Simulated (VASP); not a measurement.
# SnTe (I4mm) in VASP: notebook, part 2 of 2

VASP 6.6.1.

### Step 3. Single point, PBE (atoms displaced along a vibrational mode, the cell strained)

INCAR reads:

```
SYSTEM = SnTe
PREC = Accurate ; ENCUT = 520
EDIFF = 1E-6 ; ISMEAR = 0
SIGMA = 0.03 ; LREAL = .False.
LASPH = .True. ; NELM = 60
ALGO = Normal ; ISIF = 2
LWAVE = .False. ; LCHARG = .False.
GGA = PE ; NBANDS = 17
```

KPOINTS reads:

```
regular mesh
0
Gamma
  10 10 10
  0 0 0
```

POSCAR reads:

```
SnTe
1.0
    0.0000000000      3.1526270851      3.1526270851
    3.1526270851      0.0000000000      3.1526270851
    3.1526270851      3.1526270851      0.0000000000
Sn Te
1 1
Direct
    0.0086084016     -0.0086084016     -0.0086084016
    0.4919913530      0.5080086470      0.5080086470
```

Potentials or basis: VASP PAW PBE potentials, release 64 (Sn_d, Te).

Launch:

```bash
> cat potpaw_PBE.64/Sn_d/POTCAR potpaw_PBE.64/Te/POTCAR > POTCAR
> mpirun -np 1 vasp_std > vasp.out
```

OUTCAR:

```text
SYSTEM = SnTe
   PREC = Accurate
   ENCUT = 520
   EDIFF = 1E-6
   ISMEAR = 0
   LREAL = .False.
   LASPH = .True.
   NELM = 60
   ISIF = 2
   GGA = PE

 ion  position               nearest neighbor table
   1  0.009  0.991  0.991-   2 3.05   2 3.15   2 3.15   2 3.15   2 3.15   2 3.26
   2  0.492  0.508  0.508-   1 3.05   1 3.15   1 3.15   1 3.15   1 3.15   1 3.26

  LATTYP: Found a face centered cubic cell.
 ALAT       =     6.3052541702

  Lattice vectors:

 A1 = (   0.0000000000,   3.1526270851,   3.1526270851)
 A2 = (   3.1526270851,   0.0000000000,   3.1526270851)
 A3 = (   3.1526270851,   3.1526270851,   0.0000000000)

Analysis of symmetry for initial positions (statically):
=====================================================================
 Subroutine PRICEL returns:
 Original cell was already a primitive cell.

 Routine SETGRP: Setting up the symmetry group for a
 face centered cubic supercell.

 Subroutine GETGRP returns: Found  8 space group operations
 (whereof  8 operations were pure point group operations)
 out of a pool of 48 trial point group operations.

The static configuration has the point symmetry C_4v.

Analysis of symmetry for dynamics (positions and initial velocities):
=====================================================================
 Subroutine PRICEL returns:
 Original cell was already a primitive cell.

 Routine SETGRP: Setting up the symmetry group for a
 face centered cubic supercell.

 Subroutine GETGRP returns: Found  8 space group operations
 (whereof  8 operations were pure point group operations)
 out of a pool of 48 trial point group operations.

The dynamic configuration has the point symmetry C_4v.

 Subroutine INISYM returns: Found  8 space group operations
 (whereof  8 operations are pure point group operations),
 and found     1 'primitive' translations

----------------------------------------------------------------------------------------

                                     Primitive cell

  volume of cell :      62.6683

  direct lattice vectors                    reciprocal lattice vectors
     0.000000000  3.152627085  3.152627085    -0.158597889  0.158597889  0.158597889
     3.152627085  0.000000000  3.152627085     0.158597889 -0.158597889  0.158597889
     3.152627085  3.152627085  0.000000000     0.158597889  0.158597889 -0.158597889

  length of vectors
     4.458487981  4.458487981  4.458487981     0.274699601  0.274699601  0.274699601

  position of ions in fractional coordinates (direct lattice)
     0.008608402  0.991391598  0.991391598
     0.491991353  0.508008647  0.508008647

  ion indices of the primitive-cell ions
   primitive index   ion index
                 1           1
                 2           2

----------------------------------------------------------------------------------------

 KPOINTS: regular mesh

Automatic generation of k-mesh.
 Grid dimensions read from file:
 generate k-points for:   10   10   10

 Generating k-lattice:

  Cartesian coordinates                     Fractional coordinates (reciprocal lattice)
    -0.015859789  0.015859789  0.015859789     0.100000000  0.000000000  0.000000000
     0.015859789 -0.015859789  0.015859789     0.000000000  0.100000000  0.000000000
     0.015859789  0.015859789 -0.015859789     0.000000000  0.000000000  0.100000000

  Length of vectors
     0.027469960  0.027469960  0.027469960

  Shift w.r.t. Gamma in fractional coordinates (k-lattice)
     0.000000000  0.000000000  0.000000000

 Subroutine IBZKPT returns following result:
 ===========================================

 Found    102 irreducible k-points:

 Following reciprocal coordinates:
            Coordinates               Weight
  0.000000  0.000000  0.000000      1.000000
  0.100000  0.000000  0.000000      8.000000
  0.200000  0.000000  0.000000      8.000000
  0.300000  0.000000  0.000000      8.000000
  0.400000  0.000000  0.000000      8.000000
  0.500000  0.000000  0.000000      4.000000
[... 16 lines left out ...]
 -0.100000  0.100000  0.000000      8.000000
  0.000000 -0.100000  0.100000      4.000000
 [... further k-points ...]
   k-points           NKPTS =    102   k-points in BZ     NKDIM =    102   number of bands    NBANDS=     17
   number of dos      NEDOS =    301   number of ions     NIONS =      2
   total plane-waves  NPLWV =  46656
   dimension x,y,z NGX =    36 NGY =   36 NGZ =   36
   dimension x,y,z NGXF=    72 NGYF=   72 NGZF=   72
   ions per type =               1   1
   NGX,Y,Z   is equivalent  to a cutoff of  13.42, 13.42, 13.42 a.u.
   NGXF,Y,Z  is equivalent  to a cutoff of  26.85, 26.85, 26.85 a.u.
 SYSTEM =  SnTe
   PREC   = accura    normal or accurate (medium, high low for compatibility)
   ISTART =      0    job   : 0-new  1-cont  2-samecut
   ICHARG =      2    charge: 1-file 2-atom 10-const
   ISPIN  =      1    spin polarized calculation?
   LNONCOLLINEAR =      F non collinear calculations
   LSORBIT =      F    spin-orbit coupling
   LASPH  =      T    aspherical Exc in radial PAW
   ENCUT  =  520.0 eV  38.22 Ry    6.18 a.u.   8.29  8.29  8.29*2*pi/ulx,y,z
   NELM   =     60;   NELMIN=  2; NELMDL= -5     # of ELM steps
   EDIFF  = 0.1E-05   stopping-criterion for ELM
   LREAL  =      F    real-space projection
   EDIFFG = 0.1E-04   stopping-criterion for IOM
   NSW    =      0    number of steps for IOM
   IBRION =     -1    ionic relax: 0-MD 1-quasi-New 2-CG
   NFREE  =      0    steps in history (QN), initial steepest desc. (CG)
   ISIF   =      2    stress and relaxation
   ISYM   =      2    0-nonsym 1-usesym 2-fastsym
   POTIM  = 0.5000    time-step for ionic-motion
   TEBEG  =    0.0;   TEEND  =   0.0 temperature during run
   PSTRESS=    0.0 pullay stress
   NELECT =      20.0000    total number of electrons
   NUPDOWN=      -1.0000    fix difference up-down
   EMIN   =  10.00;   EMAX   =-10.00  energy-range for DOS
   EFERMI =   0.00;   METHOD = LEGACY
   ISMEAR =     0;   SIGMA  =   0.03  broadening in eV -4-tet -1-fermi 0-gaus
   EFERMI_NEDOS =   21; number of points for ismear=-14 and -15
   IALGO  =     38    algorithm
   IMIX   =      4    mixing-type and parameters
     AMIX     =   0.40;   BMIX     =  1.00
     AMIX_MAG =   1.60;   BMIX_MAG =  1.00
  volume/ion in A,a.u.               =      31.33       211.45
  Fermi-wavevector in a.u.,A,eV,Ry     =   1.118756  2.114143 17.029270  1.251616
  Thomas-Fermi vector in A             =   2.255390
   LORBIT       =      0    0 simple, 1 ext, 2 COOP (PROOUT), +10 PAW based schemes
   GGA     = PE    functional components
   LHFCALC =     F    Hartree Fock is set to
   AEXX    =    0.0000 exact exchange contribution
   IVDW    =     0    specifies the selected vdW correction
   LEPSILON=     F    determine dielectric tensor
   LRPA    =     F    only Hartree local field effects (RPA)
 non-spin polarized calculation
 Gauss-broadening in eV      SIGMA  =   0.03
  energy-cutoff  :      520.00
  volume of cell :       62.67
 maximum number of plane-waves:      1705
 NGX is ok and might be reduce to    36

 number of electron      20.0000000 magnetization

 Free energy of the ion-electron system (eV)
  ---------------------------------------------------
  ext. energy  EPLUGINS =         0.00000000
  ---------------------------------------------------
  free energy    TOTEN  =        -7.54226130 eV

  energy without entropy =       -7.54226130  energy(sigma->0) =       -7.54226130

 E-fermi :   6.9736     XC(G=0):  -9.4839

 val. band max:        6.8550103106   @ k =   0.5000   0.0000   0.0000
 cond. band min:       7.1356130277   @ k =   0.5000   0.0000   0.0000
 fundamental gap:      0.2806027171
 Fermi energy:         6.9735838509

 k-point     1 :       0.0000    0.0000    0.0000
  band No.  band energies     occupation
      1     -14.9539      2.00000
      2     -14.9523      2.00000
      3     -14.9483      2.00000
      4     -14.9462      2.00000
      5     -14.9462      2.00000
      6      -5.8664      2.00000
[... 9 lines left out ...]
     16      11.7674      0.00000
     17      13.7620      0.00000
[... 441 lines left out ...]
 k-point    24 :       0.0000   -0.1000    0.1000
  band No.  band energies     occupation
      1     -14.9555      2.00000
      2     -14.9528      2.00000
      3     -14.9463      2.00000
      4     -14.9459      2.00000
      5     -14.9451      2.00000
      6      -5.6450      2.00000
[... 9 lines left out ...]
     16      12.7492      0.00000
     17      14.3094      0.00000

 [... further k-points ...]

------------------------ aborting loop because EDIFF is reached ----------------------------------------

  FORCE on cell =-STRESS in cart. coord.  units (eV):
  Direction    XX          YY          ZZ          XY          YZ          ZX
  --------------------------------------------------------------------------------------
  -------------------------------------------------------------------------------------
  Total        0.9863660      0.8590526      0.8590526      0.0000000      0.0000000      0.0000000
  in kB       25.2174332     21.9625397     21.9625397      0.0000000      0.0000000      0.0000000
  external PRESSURE =      23.0475042 kB  Pullay stress =       0.0000000 kB

 VOLUME and BASIS-vectors are now :
 -----------------------------------------------------------------------------
  energy-cutoff  :      520.00
  volume of cell :       62.67
      direct lattice vectors                 reciprocal lattice vectors
     0.000000000  3.152627085  3.152627085    -0.158597889  0.158597889  0.158597889
     3.152627085  0.000000000  3.152627085     0.158597889 -0.158597889  0.158597889
     3.152627085  3.152627085  0.000000000     0.158597889  0.158597889 -0.158597889

 POSITION                                       TOTAL-FORCE (eV/Angst)
 -----------------------------------------------------------------------------------
      6.25098      3.15263      3.15263         0.050320      0.000000      0.000000
      3.20312      3.15263      3.15263        -0.050320      0.000000      0.000000
 -----------------------------------------------------------------------------------
    total drift:                               -0.000202      0.000000      0.000000

  FREE ENERGIE OF THE ION-ELECTRON SYSTEM (eV)
  ---------------------------------------------------
  free  energy   TOTEN  =        -7.5422612954 eV

  energy  without entropy=       -7.5422612953  energy(sigma->0) =       -7.54226130
```

OSZICAR:

```text
N       E                     dE             d eps       ncg     rms          rms(c)
DAV:   1     0.124937222815E+03    0.12494E+03   -0.95167E+03  3517   0.136E+03
DAV:   2     0.395770188673E+01   -0.12098E+03   -0.11751E+03  3695   0.328E+02
DAV:   3    -0.725680913728E+01   -0.11215E+02   -0.11141E+02  4330   0.889E+01
DAV:   4    -0.757813858521E+01   -0.32133E+00   -0.32109E+00  4121   0.156E+01
DAV:   5    -0.759075808904E+01   -0.12620E-01   -0.12619E-01  5118   0.301E+00    0.465E+00
DAV:   6    -0.754047937163E+01    0.50279E-01   -0.11605E-01  4650   0.227E+00    0.291E+00
DAV:   7    -0.754190840427E+01   -0.14290E-02   -0.49476E-02  4193   0.108E+00    0.778E-01
DAV:   8    -0.754214327291E+01   -0.23487E-03   -0.69158E-03  4432   0.655E-01    0.177E-01
DAV:   9    -0.754225478014E+01   -0.11151E-03   -0.56559E-04  4739   0.233E-01    0.359E-02
DAV:  10    -0.754225595991E+01   -0.11798E-05   -0.97709E-05  4523   0.828E-02    0.154E-02
DAV:  11    -0.754226163856E+01   -0.56787E-05   -0.32003E-05  4295   0.440E-02    0.218E-02
DAV:  12    -0.754226129535E+01    0.34321E-06   -0.19587E-06  4084   0.103E-02
   1 F= -.75422613E+01 E0= -.75422613E+01  d E =-.111202E-10
```

stdout:

```text
POSCAR found type information on POSCAR SnTe
 POSCAR found :  2 types and       2 ions
 scaLAPACK will be used
 LDA part: xc-table for (Slater+PW92), standard interpolation
 POSCAR, INCAR and KPOINTS ok, starting setup
 FFT: planning ... GRIDC
 FFT: planning ... GRID_SOFT
 FFT: planning ... GRID
 WAVECAR not read
 entering main loop
```

Wall time 38 s (1 thread of Intel Xeon 6975P-C (Granite Rapids), shared host); peak memory 0.27 GiB.

Results:

```
Free energy            : -7.5423 eV
Pressure               : 2.3 GPa
Largest force          : 0.050 eV/Å
Band gap on the k mesh : 0.28 eV
```

Forces in eV/Å, atoms in the order of the input:
```
Sn   0.050  0.000  0.000
Te  -0.050  0.000  0.000
```

Levels at points of the mesh, in eV from the valence-band top:
```
           k point  band 7  band 8  band 9  band 10  band 11  band 12  band 13  band 14
(0.00, 0.00, 0.00)   -4.59   -2.08   -2.05    -2.05     3.35     3.35     3.45     4.84
(0.50, 0.00, 0.00)   -8.24   -1.78   -1.73     0.00     0.28     0.46     0.53     7.82
(0.50, 0.50, 0.00)   -6.39   -5.48   -3.65    -3.64     2.20     5.03     5.06     6.46
(0.00, 0.50, 0.50)   -6.52   -5.35   -3.66    -3.66     2.26     5.01     5.01     6.49
```

Caveat: the cell differs from its parent crystal (atoms displaced along a vibrational mode, the cell strained); semilocal functionals underestimate gaps, and a narrow one can read as zero; spin-orbit coupling is left out, which moves the levels of the heavy elements.
